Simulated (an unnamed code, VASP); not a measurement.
One calculation of Hf, two programs

```
Hf
1.0
    -1.74804    1.74804    1.74804
     1.74804   -1.74804    1.74804
     1.74804    1.74804   -1.74804
Hf
1
Direct
  0.00000 0.00000 0.00000
```

Alike in both runs: task single point; functional PBE; k mesh 8 × 8 × 8; occupations gaussian, width 0.1 eV; no spin polarisation.

|  | VASP | unnamed code |
| --- | --- | --- |
| version | VASP 6.6.1 | unnamed code |
| potentials or method | VASP PAW PBE potentials, release 64 (Hf_pv), cutoff 500 eV | scalar-relativistic, plane waves, PAW |
| valence electrons in the cell | 10 | 26 |

|  | VASP | unnamed code | unnamed code less VASP |
| --- | --- | --- | --- |
| gap on the k mesh at the Fermi level (eV) | none | none | - |
| pressure (GPa) | 4.3 | 4.6 | +0.32 |

A gap of «none» marks a metal or a gap that the smearing closes. VASP's potentials hold 10 valence electrons a cell and the unnamed code's 26, so a difference there can come from the potentials and not from the codes.

Neither program's run includes spin-orbit coupling.
